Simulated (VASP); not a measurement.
# C (P-4m2) in VASP: single point with PBE

Aim: the single point of C with PBE.

All numbers are computed with VASP 6.6.1; they aren't measurements. Logs are shortened: lines on timing, memory, paths and dates and some standing lists are left out, and cuts for length are marked.

### Step 1. The cell of the first run

The structure is tetragonal, space group P-4m2 (No. 115). The conventional cell has a = 3.422 Å, b = 3.422 Å, c = 3.232 Å, α = 90.00°, β = 90.00°, γ = 90.00°. Within 2.0 Å of C (site symmetry m) lie 5 C at 1.50 to 1.93 Å. Within 2.1 Å of C (site symmetry -4m2) lie 4 C at 1.54 Å.

### Step 2. Single point, PBE

INCAR

```
  PREC = Accurate
  ENCUT = 600
  EDIFF = 1E-6
  ISMEAR = 0
  SIGMA = 0.02
  LREAL = False
  LASPH = True
  NELM = 120
  ALGO = Normal
  ISIF = 2
  LWAVE = False
  LCHARG = True
  GGA = PE
  LELF = True
  LVHAR = True
  NBANDS = 18
  GGA_COMPAT = False
```

KPOINTS

```
Automatic mesh
0
Gamma
  8 8 8
```

POSCAR

```
C
1.0
    3.4221012171      0.0000000000      0.0000000000
    0.0000000000      3.4221012171      0.0000000000
    0.0000000000      0.0000000000      3.2317068698
C
5
Direct
    0.0000000000      0.2815094786      0.6271862693
    0.2815094786      0.0000000000      0.3728137307
    0.7184905214      0.0000000000      0.3728137307
    0.0000000000      0.7184905214      0.6271862693
    0.0000000000      0.0000000000      0.0000000000
```

Potentials or basis: VASP PAW PBE potentials, release 64 (C).

The run is started by

```
cat potpaw_PBE.64/C/POTCAR > POTCAR
mpirun -np 1 vasp_std > vasp.out
```

OUTCAR:

```text
PREC = Accurate
   ENCUT = 600
   EDIFF = 1E-6
   ISMEAR = 0
   LREAL = False
   LASPH = True
   NELM = 120
   ISIF = 2
   GGA = PE

 ion  position               nearest neighbor table
   1  0.000  0.282  0.627-   4 1.50   5 1.54   2 1.59   3 1.59   4 1.93
   2  0.282  0.000  0.373-   3 1.50   5 1.54   4 1.59   1 1.59   3 1.93
   3  0.718  0.000  0.373-   2 1.50   5 1.54   4 1.59   1 1.59   2 1.93
   4  0.000  0.718  0.627-   1 1.50   5 1.54   3 1.59   2 1.59   1 1.93
   5  0.000  0.000  0.000-   1 1.54   2 1.54   3 1.54   4 1.54

  LATTYP: Found a simple tetragonal cell.
 ALAT       =     3.4221012171
 C/A-ratio  =     0.9443633209

  Lattice vectors:

 A1 = (   3.4221012171,   0.0000000000,   0.0000000000)
 A2 = (   0.0000000000,   3.4221012171,   0.0000000000)
 A3 = (   0.0000000000,   0.0000000000,   3.2317068698)

Analysis of symmetry for initial positions (statically):
=====================================================================
 Subroutine PRICEL returns:
 Original cell was already a primitive cell.

 Routine SETGRP: Setting up the symmetry group for a
 simple tetragonal supercell.

 Subroutine GETGRP returns: Found  8 space group operations
 (whereof  8 operations were pure point group operations)
 out of a pool of 16 trial point group operations.

The static configuration has the point symmetry D_2d.

Analysis of symmetry for dynamics (positions and initial velocities):
=====================================================================
 Subroutine PRICEL returns:
 Original cell was already a primitive cell.

 Routine SETGRP: Setting up the symmetry group for a
 simple tetragonal supercell.

 Subroutine GETGRP returns: Found  8 space group operations
 (whereof  8 operations were pure point group operations)
 out of a pool of 16 trial point group operations.

The dynamic configuration has the point symmetry D_2d.

 Subroutine INISYM returns: Found  8 space group operations
 (whereof  8 operations are pure point group operations),
 and found     1 'primitive' translations

----------------------------------------------------------------------------------------

                                     Primitive cell

  volume of cell :      37.8458
[... 94 lines left out ...]
   NELM   =    120;   NELMIN=  2; NELMDL= -5     # of ELM steps
   EDIFF  = 0.1E-05   stopping-criterion for ELM
   LREAL  =      F    real-space projection
   EDIFFG = 0.1E-04   stopping-criterion for IOM
   NSW    =      0    number of steps for IOM
   IBRION =     -1    ionic relax: 0-MD 1-quasi-New 2-CG
   NFREE  =      0    steps in history (QN), initial steepest desc. (CG)
   ISIF   =      2    stress and relaxation
   ISYM   =      2    0-nonsym 1-usesym 2-fastsym
   POTIM  = 0.5000    time-step for ionic-motion
   TEBEG  =    0.0;   TEEND  =   0.0 temperature during run
   PSTRESS=    0.0 pullay stress
   NELECT =      20.0000    total number of electrons
   NUPDOWN=      -1.0000    fix difference up-down
   EMIN   =  10.00;   EMAX   =-10.00  energy-range for DOS
   EFERMI =   0.00;   METHOD = LEGACY
   ISMEAR =     0;   SIGMA  =   0.02  broadening in eV -4-tet -1-fermi 0-gaus
   EFERMI_NEDOS =   21; number of points for ismear=-14 and -15
   IALGO  =     38    algorithm
   IMIX   =      4    mixing-type and parameters
     AMIX     =   0.40;   BMIX     =  1.00
     AMIX_MAG =   1.60;   BMIX_MAG =  1.00
  volume/ion in A,a.u.               =       7.57        51.08
  Fermi-wavevector in a.u.,A,eV,Ry     =   1.323566  2.501177 23.835053  1.751827
  Thomas-Fermi vector in A             =   2.453165
   LORBIT       =      0    0 simple, 1 ext, 2 COOP (PROOUT), +10 PAW based schemes
   GGA     = PE    functional components
   LHFCALC =     F    Hartree Fock is set to
   AEXX    =    0.0000 exact exchange contribution
   IVDW    =     0    specifies the selected vdW correction
   LEPSILON=     F    determine dielectric tensor
   LRPA    =     F    only Hartree local field effects (RPA)
 non-spin polarized calculation
 Gauss-broadening in eV      SIGMA  =   0.02
  energy-cutoff  :      600.00
  volume of cell :       37.85
 maximum number of plane-waves:      1289
 NGX is ok and might be reduce to    28

 number of electron      20.0000001 magnetization

 Free energy of the ion-electron system (eV)
  ---------------------------------------------------
  ext. energy  EPLUGINS =         0.00000000
  ---------------------------------------------------
  free energy    TOTEN  =       -41.99695718 eV

  energy without entropy =      -41.99695718  energy(sigma->0) =      -41.99695718

 E-fermi :   5.7941     XC(G=0): -11.1359

 val. band max:        5.7079711513   @ k =   0.0000   0.0000   0.5000
 cond. band min:       7.5419908258   @ k =   0.5000   0.5000   0.5000
 fundamental gap:      1.8340196745
 Fermi energy:         5.7941249204

 k-point     1 :       0.0000    0.0000    0.0000
  band No.  band energies     occupation
      1     -14.8737      2.00000
      2      -5.3023      2.00000
      3      -4.1061      2.00000
      4      -3.3641      2.00000
      5      -3.3641      2.00000
      6      -3.2210      2.00000
[... 481 lines left out ...]
      5      -0.9607      2.00000
      6      -0.1928      2.00000
[... 10 lines left out ...]
     17      18.4146      0.00000
     18      19.0676      0.00000

 [... further k-points ...]

------------------------ aborting loop because EDIFF is reached ----------------------------------------

  FORCE on cell =-STRESS in cart. coord.  units (eV):
  Direction    XX          YY          ZZ          XY          YZ          ZX
  --------------------------------------------------------------------------------------
  -------------------------------------------------------------------------------------
  Total       -0.0045366     -0.0045366      0.0353477      0.0000000      0.0000000      0.0000000
  in kB       -0.1920556     -0.1920556      1.4964227      0.0000000      0.0000000      0.0000000
  external PRESSURE =       0.3707705 kB  Pullay stress =       0.0000000 kB

 VOLUME and BASIS-vectors are now :
 -----------------------------------------------------------------------------
  energy-cutoff  :      600.00
  volume of cell :       37.85
      direct lattice vectors                 reciprocal lattice vectors
     3.422101217  0.000000000  0.000000000     0.292218125  0.000000000  0.000000000
     0.000000000  3.422101217  0.000000000     0.000000000  0.292218125  0.000000000
     0.000000000  0.000000000  3.231706870     0.000000000  0.000000000  0.309434005

 POSITION                                       TOTAL-FORCE (eV/Angst)
 -----------------------------------------------------------------------------------
      0.00000      0.96335      2.02688        -0.000000      0.040051      0.008383
      0.96335      0.00000      1.20482         0.040051     -0.000000     -0.008383
      2.45875      0.00000      1.20482        -0.040051     -0.000000     -0.008383
      0.00000      2.45875      2.02688        -0.000000     -0.040051      0.008383
      0.00000      0.00000      0.00000        -0.000000     -0.000000      0.000000
 -----------------------------------------------------------------------------------
    total drift:                                0.000000     -0.000000     -0.000000

  FREE ENERGIE OF THE ION-ELECTRON SYSTEM (eV)
  ---------------------------------------------------
  free  energy   TOTEN  =       -41.9969571846 eV

  energy  without entropy=      -41.9969571846  energy(sigma->0) =      -41.99695718
```

stdout:

```text
POSCAR found type information on POSCAR C
 POSCAR found :  1 types and       5 ions
 scaLAPACK will be used
 LDA part: xc-table for (Slater+PW92), standard interpolation
 POSCAR, INCAR and KPOINTS ok, starting setup
 FFT: planning ... GRIDC
 FFT: planning ... GRID_SOFT
 FFT: planning ... GRID
 WAVECAR not read
 entering main loop
```

Run time: 1.7 min. Hardware: 1 thread of Intel Xeon 8481C, shared host; peak memory 0.17 GiB.

What came out:

* Free energy: -41.9970 eV
* Pressure: 0.0 GPa
* Largest force: 0.041 eV/Å
* Band gap on the k mesh: 1.83 eV (least direct gap 2.11 eV)

Forces on the atoms (eV/Å):
```
C    0.000  0.040  0.008
C    0.040  0.000 -0.008
C   -0.040  0.000 -0.008
C    0.000 -0.040  0.008
C    0.000  0.000  0.000
```

Stress tensor (GPa, compression positive):
```
-0.02  0.00  0.00
 0.00 -0.02  0.00
 0.00  0.00  0.15
```

Levels at points of the mesh, in eV from the valence-band top:
| k point | band 6 | band 7 | band 8 | band 9 | band 10 | band 11 | band 12 | band 13 | band 14 | band 15 |
| --- | --- | --- | --- | --- | --- | --- | --- | --- | --- | --- |
| (0.00, 0.00, 0.00) | -8.93 | -8.24 | -1.40 | -1.40 | -0.44 | 6.03 | 6.23 | 6.23 | 7.68 | 9.14 |
| (0.50, 0.00, 0.00) | -7.40 | -4.55 | -3.60 | -3.23 | -0.68 | 4.86 | 5.92 | 7.32 | 7.54 | 8.70 |
| (0.50, 0.50, 0.00) | -6.58 | -3.65 | -3.65 | -2.78 | -2.78 | 4.85 | 6.50 | 6.50 | 7.94 | 10.26 |
| (0.00, 0.00, 0.50) | -7.43 | -5.16 | -5.16 | -3.00 | 0.00 | 3.34 | 7.81 | 7.86 | 7.86 | 9.82 |
| (0.50, 0.00, 0.50) | -6.26 | -4.81 | -3.08 | -1.81 | -1.58 | 5.70 | 6.24 | 6.46 | 9.13 | 9.66 |
| (0.50, 0.50, 0.50) | -7.58 | -5.79 | -0.74 | -0.74 | -0.27 | 1.83 | 8.23 | 8.74 | 8.74 | 10.47 |

A k mesh can miss the band edges.
